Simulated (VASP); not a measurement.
Wanted: the native input for a VASP 6.6.1 run.

```
Task                   : single point
Functional             : PBE
Dispersion             : D3(BJ)
Potentials or basis    : VASP PAW PBE potentials, release 64 (Rh_pv)
Cutoff                 : 500 eV
k mesh                 : 11 × 11 × 11
Occupations            : methfessel-paxton, width 0.05 eV
Spin                   : no spin polarisation
Dipole correction      : no
Further INCAR settings : ALGO = Normal; EDIFF = 1e-06; NBANDS = 14
```

The structure of Rh lies in POSCAR:

```
Rh
1.0
    0.0000000000      1.8974391125      1.8974391125
    1.8974391125      0.0000000000      1.8974391125
    1.8974391125      1.8974391125      0.0000000000
Rh
1
Direct
    0.0000000000      0.0000000000      0.0000000000
```

One way to write it, as run:

INCAR

```
PREC = Accurate
ENCUT = 500
EDIFF = 1E-6
ISMEAR = 1
SIGMA = 0.05
LREAL = F
LASPH = T
NELM = 120
ALGO = Normal
ISIF = 2
LWAVE = F
LCHARG = T
GGA = PE
IVDW = 12
LELF = T
LVHAR = T
NBANDS = 14
GGA_COMPAT = F
```

KPOINTS

```
regular mesh
0
Gamma
  11 11 11
```

Potentials or basis: VASP PAW PBE potentials, release 64 (Rh_pv).

Launch:

```bash
$ cat potpaw_PBE.64/Rh_pv/POTCAR > POTCAR
$ mpirun -np 1 vasp_std > vasp.out
```

Results of the run:

```yaml
Pressure: 0.1 GPa
Band_gap_on_the_k_mesh: zero (an odd number of electrons rules out a gap without spin polarisation)
Dispersion_energy_per_atom: -0.652 eV
```

Wall time 7.3 s on 1 thread of Intel Xeon 8481C, on a shared host, peak memory 0.14 GiB.
